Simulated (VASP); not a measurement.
# GaSb3 (Fm-3m) in VASP: single point with PBEsol+D3(BJ)

Aim: the single point of GaSb3 with PBEsol+D3(BJ).

Everything below comes from runs of VASP 6.6.1. Logs are shortened: lines on timing, memory, paths and dates and some standing lists are left out, and cuts for length are marked.

**1. The cell of the first run**

It takes space group Fm-3m (No. 225, cubic). Conventional cell: a = 7.172 Å, b = 7.172 Å, c = 7.172 Å, α = 90.00°, β = 90.00°, γ = 90.00°. Within 4.1 Å of Ga (site symmetry m-3m) lie 14 Sb at 3.11 to 3.59 Å. Sb (site symmetry -43m) has 4 Ga at 3.11 Å and 10 Sb at 3.11 to 3.59 Å within 4.1 Å. Within 4.1 Å of Sb (site symmetry m-3m) lie 8 Sb at 3.11 Å and 6 Ga at 3.59 Å.

**2. Single point, PBEsol+D3(BJ)**

The input, INCAR:

```
ALGO = Normal
EDIFF = 1E-6
ENCUT = 500
GGA = PS
GGA_COMPAT = False
ISIF = 2
ISMEAR = 0
IVDW = 12
LASPH = True
LCHARG = True
LELF = True
LREAL = False
LVHAR = True
LWAVE = False
NBANDS = 22
NELM = 120
PREC = Accurate
SIGMA = 0.1
```

The input, KPOINTS:

```
k-points
0
Gamma
  6 6 6
```

The input, POSCAR:

```
GaSb3
1.0
    0.0000000000      3.5857729617      3.5857729617
    3.5857729617      0.0000000000      3.5857729617
    3.5857729617      3.5857729617      0.0000000000
Ga Sb
1 3
Direct
    0.0000000000      0.0000000000      0.0000000000
    0.2500000000      0.2500000000      0.2500000000
    0.7500000000      0.7500000000      0.7500000000
    0.5000000000      0.5000000000      0.5000000000
```

Potentials or basis: VASP PAW PBE potentials, release 64 (Ga_d, Sb).

Run with:

```sh
> cat potpaw_PBE.64/Ga_d/POTCAR potpaw_PBE.64/Sb/POTCAR > POTCAR
> mpirun -np 1 vasp_std > vasp.out
```

OUTCAR:

```text
EDIFF = 1E-6
   ENCUT = 500
   GGA = PS
   ISIF = 2
   ISMEAR = 0
   IVDW = 12
   LASPH = True
   LREAL = False
   NELM = 120
   PREC = Accurate
 IVDW          = 12

 ion  position               nearest neighbor table
   1  0.000  0.000  0.000-   3 3.11   3 3.11   3 3.11   2 3.11   3 3.11   2 3.11   2 3.11   2 3.11

   2  0.250  0.250  0.250-   1 3.11   1 3.11   1 3.11   1 3.11   4 3.11   4 3.11   4 3.11   4 3.11
                             3 3.59   3 3.59   3 3.59   3 3.59   3 3.59   3 3.59
   3  0.750  0.750  0.750-   4 3.11   4 3.11   4 3.11   1 3.11   4 3.11   1 3.11   1 3.11   1 3.11
                             2 3.59   2 3.59   2 3.59   2 3.59   2 3.59   2 3.59
   4  0.500  0.500  0.500-   2 3.11   2 3.11   2 3.11   2 3.11   3 3.11   3 3.11   3 3.11   3 3.11

  LATTYP: Found a face centered cubic cell.
 ALAT       =     7.1715459234

  Lattice vectors:

 A1 = (   0.0000000000,   3.5857729617,   3.5857729617)
 A2 = (   3.5857729617,   0.0000000000,   3.5857729617)
 A3 = (   3.5857729617,   3.5857729617,   0.0000000000)

Analysis of symmetry for initial positions (statically):
=====================================================================
 Subroutine PRICEL returns:
 Original cell was already a primitive cell.

 Routine SETGRP: Setting up the symmetry group for a
 face centered cubic supercell.

 Subroutine GETGRP returns: Found 48 space group operations
 (whereof 48 operations were pure point group operations)
 out of a pool of 48 trial point group operations.

The static configuration has the point symmetry O_h .

Analysis of symmetry for dynamics (positions and initial velocities):
=====================================================================
 Subroutine PRICEL returns:
 Original cell was already a primitive cell.

 Routine SETGRP: Setting up the symmetry group for a
 face centered cubic supercell.

 Subroutine GETGRP returns: Found 48 space group operations
 (whereof 48 operations were pure point group operations)
 out of a pool of 48 trial point group operations.

The dynamic configuration has the point symmetry O_h .

 Subroutine INISYM returns: Found 48 space group operations
 (whereof 48 operations are pure point group operations),
 and found     1 'primitive' translations

----------------------------------------------------------------------------------------

                                     Primitive cell

  volume of cell :      92.2101

  direct lattice vectors                    reciprocal lattice vectors
[... 84 lines left out ...]
   EDIFFG = 0.1E-04   stopping-criterion for IOM
   NSW    =      0    number of steps for IOM
   IBRION =     -1    ionic relax: 0-MD 1-quasi-New 2-CG
   NFREE  =      0    steps in history (QN), initial steepest desc. (CG)
   ISIF   =      2    stress and relaxation
   ISYM   =      2    0-nonsym 1-usesym 2-fastsym
   POTIM  = 0.5000    time-step for ionic-motion
   TEBEG  =    0.0;   TEEND  =   0.0 temperature during run
   PSTRESS=    0.0 pullay stress
   NELECT =      28.0000    total number of electrons
   NUPDOWN=      -1.0000    fix difference up-down
   EMIN   =  10.00;   EMAX   =-10.00  energy-range for DOS
   EFERMI =   0.00;   METHOD = LEGACY
   ISMEAR =     0;   SIGMA  =   0.10  broadening in eV -4-tet -1-fermi 0-gaus
   EFERMI_NEDOS =   21; number of points for ismear=-14 and -15
   IALGO  =     38    algorithm
   IMIX   =      4    mixing-type and parameters
     AMIX     =   0.40;   BMIX     =  1.00
     AMIX_MAG =   1.60;   BMIX_MAG =  1.00
  volume/ion in A,a.u.               =      23.05       155.57
  Fermi-wavevector in a.u.,A,eV,Ry     =   1.100360  2.079379 16.473821  1.210792
  Thomas-Fermi vector in A             =   2.236770
   LORBIT       =      0    0 simple, 1 ext, 2 COOP (PROOUT), +10 PAW based schemes
   GGA     = PS    functional components
   LHFCALC =     F    Hartree Fock is set to
   AEXX    =    0.0000 exact exchange contribution
   IVDW    =    12    specifies the selected vdW correction
   LEPSILON=     F    determine dielectric tensor
   LRPA    =     F    only Hartree local field effects (RPA)
 non-spin polarized calculation
 Gauss-broadening in eV      SIGMA  =   0.10
  energy-cutoff  :      500.00
  volume of cell :       92.21
 maximum number of plane-waves:      2362
 NGX is ok and might be reduce to    40

 number of electron      27.9999998 magnetization

 Free energy of the ion-electron system (eV)
  ---------------------------------------------------
  ext. energy  EPLUGINS =         0.00000000
  ---------------------------------------------------
  free energy    TOTEN  =       -16.24653011 eV

  energy without entropy =      -16.22337187  energy(sigma->0) =      -16.23495099

 E-fermi :   8.9035     XC(G=0): -10.8316

 val. band max:        8.8868263061   @ k =  -0.3333   0.1667   0.0000
 cond. band min:       8.9248870229   @ k =   0.3333   0.1667   0.0000
 fundamental gap:      0.0380607168
 Fermi energy:         8.9034552062

 k-point     1 :       0.0000    0.0000    0.0000
  band No.  band energies     occupation
      1      -6.0761      2.00000
      2      -6.0761      2.00000
      3      -6.0761      2.00000
      4      -6.0566      2.00000
      5      -6.0566      2.00000
      6      -4.5813      2.00000
[... 389 lines left out ...]
     21      13.4313      0.00000
     22      16.1637      0.00000

------------------------ aborting loop because EDIFF is reached ----------------------------------------

 Edisp (eV)   -1.97288

 E8    (eV) :    -1.3571

  FORCE on cell =-STRESS in cart. coord.  units (eV):
  Direction    XX          YY          ZZ          XY          YZ          ZX
  --------------------------------------------------------------------------------------
  -------------------------------------------------------------------------------------
  Total       0.00081     0.00081     0.00081     0.00000     0.00000     0.00000
  in kB       0.01399     0.01399     0.01399     0.00000     0.00000     0.00000
  external pressure =        0.01 kB  Pullay stress =        0.00 kB

 VOLUME and BASIS-vectors are now :
 -----------------------------------------------------------------------------
  energy-cutoff  :      500.00
  volume of cell :       92.21
      direct lattice vectors                 reciprocal lattice vectors
     0.000000000  3.585772962  3.585772962    -0.139439949  0.139439949  0.139439949
     3.585772962  0.000000000  3.585772962     0.139439949 -0.139439949  0.139439949
     3.585772962  3.585772962  0.000000000     0.139439949  0.139439949 -0.139439949

 POSITION                                       TOTAL-FORCE (eV/Angst)
 -----------------------------------------------------------------------------------
      0.00000      0.00000      0.00000        -0.000000     -0.000000      0.000000
      1.79289      1.79289      1.79289        -0.000000     -0.000000     -0.000000
      5.37866      5.37866      5.37866         0.000000      0.000000      0.000000
      3.58577      3.58577      3.58577        -0.000000     -0.000000      0.000000
 -----------------------------------------------------------------------------------
    total drift:                               -0.000000      0.000000      0.000000

  FREE ENERGIE OF THE ION-ELECTRON SYSTEM (eV)
  ---------------------------------------------------
  free  energy   TOTEN  =       -18.2194121468 eV

  energy  without entropy=      -18.1962539082  energy(sigma->0) =      -18.20783303
```

It took 31 s on 1 thread of Intel Xeon 8481C, shared host; peak memory 0.25 GiB.

Results:

| Quantity | Value |
| --- | --- |
| Free energy | -18.2194 eV |
| Pressure | 0.0 GPa |
| Band gap on the k mesh | zero (bands 14 and 15 overlap by 4.13 eV) |
| Dispersion energy per atom | -0.493 eV |

Levels at points of the mesh, in eV from the Fermi level:
```tsv
k point	band 10	band 11	band 12	band 13	band 14	band 15	band 16	band 17	band 18	band 19
(0.00, 0.00, 0.00)	-3.05	-3.05	-2.85	-2.85	-2.85	-2.77	-1.04	-1.04	-1.04	3.18
(0.50, 0.00, 0.00)	-4.13	-4.13	-3.16	-3.16	-0.23	0.12	2.12	2.12	2.91	2.91
(0.50, 0.50, 0.00)	-5.98	-5.98	0.97	1.12	1.12	1.35	1.95	1.95	2.31	3.93
```

Caveat: the PAW data sets were made with another functional, which shifts forces and pressure a little; spin-orbit coupling is left out, which moves the levels of the heavy elements.

The gap in the log of VASP goes by the Fermi energy; the results here count the filled bands.